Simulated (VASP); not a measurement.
## Na2S: single point with PBE

Crystal: Na2S.

```
CELL_PARAMETERS angstrom
0.00000 3.27350 3.40444
3.27350 0.00000 3.40444
3.27350 3.27350 0.00000
ATOMIC_POSITIONS crystal
S 0.00000 0.00000 0.00000
Na 0.75000 0.75000 0.75000
Na 0.25000 0.25000 0.25000
```

```json
{"Program": "VASP 6.6.1", "Task": "single point", "Functional": "PBE", "Potentials or basis": "VASP PAW PBE potentials, release 64 (S, Na_pv)", "Cutoff": "500 eV", "k mesh": "6 × 6 × 6", "Occupations": "fermi-dirac, width 0.05 eV", "Spin": "no spin polarisation", "Dipole correction": "no", "Further INCAR settings": "ALGO = Normal; EDIFF = 1e-06; NBANDS = 17"}
```

```
Pressure               : -0.8 GPa
Band gap on the k mesh : 2.32 eV
```

Stress tensor (GPa, compression positive):
```
-0.30  0.00  0.00
 0.00 -0.30  0.00
 0.00  0.00 -1.83
```

Levels at points of the mesh, in eV from the valence-band top:
```
           k point  band 6  band 7  band 8  band 9  band 10  band 11  band 12  band 13  band 14  band 15
(0.00, 0.00, 0.00)  -22.32  -10.11   -0.07    0.00     0.00     2.32     7.57     7.57     7.59     8.97
(0.50, 0.00, 0.00)  -22.34   -9.89   -1.60   -0.21    -0.10     4.58     6.25     6.90     7.17    10.75
(0.50, 0.50, 0.00)  -22.30   -9.84   -1.51   -0.40    -0.40     3.81     6.01     7.83     9.58     9.58
(0.50, 0.00, 0.50)  -22.31   -9.82   -1.40   -0.51    -0.49     3.79     5.77     8.22     9.14     9.69
```

Wall time 16 s on 1 thread of Intel(R) Xeon(R) 6975P-C (Granite Rapids) (shared host), peak memory 0.2 GiB.

A hybrid or GW would open this gap; PBE tends to underestimate it.
